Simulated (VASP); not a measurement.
**MoS2 (v_r1.pb): single point with PBEsol+D3(BJ)**

Slab: MoS2 (v_r1.pb), a slab with vacuum.

```
S Mo
1.0
     3.11688    0.00000    0.00000
    -1.55844    2.69930    0.00000
     0.00000    0.00000   25.08105
S Mo
2 1
Direct
  0.66667 0.33333 0.57783
  0.66667 0.33333 0.70337
  0.33333 0.66667 0.64100
```

```json
{
 "Program": "VASP 6.6.1",
 "Task": "single point",
 "Functional": "PBEsol",
 "Dispersion": "D3(BJ)",
 "Potentials or basis": "VASP PAW PBE potentials, release 64 (S, Mo_sv)",
 "Cutoff": "400 eV",
 "k mesh": "12 × 12 × 1",
 "Occupations": "gaussian, width 0.04 eV",
 "Spin": "no spin polarisation"
}
```

```
Largest force              : 0.354 eV/Å
Band gap on the k mesh     : 1.88 eV, indirect (least direct gap 1.92 eV)
Dispersion energy per atom : -0.250 eV
```

Forces in eV/Å, atoms in the order of the input:
```
S    0.000  0.000  0.354
S    0.000  0.000 -0.037
Mo   0.000  0.000 -0.317
```

Levels at points of the mesh, in eV from the valence-band top:
```
           k point  band 10  band 11  band 12  band 13  band 14  band 15  band 16  band 17
(0.00, 0.00, 0.00)    -1.98    -1.38    -1.38    -0.22     2.94     2.94     3.18     3.18
(0.50, 0.00, 0.00)    -3.17    -2.04    -0.81    -0.69     2.50     2.96     3.94     4.47
```

Wall time 58 s on 1 thread of Intel(R) Xeon(R) Platinum 8488C (Sapphire Rapids), with other jobs on the host, peak memory 0.27 GiB.

Caveat: the PAW data sets were made with another functional, which shifts forces and pressure a little.
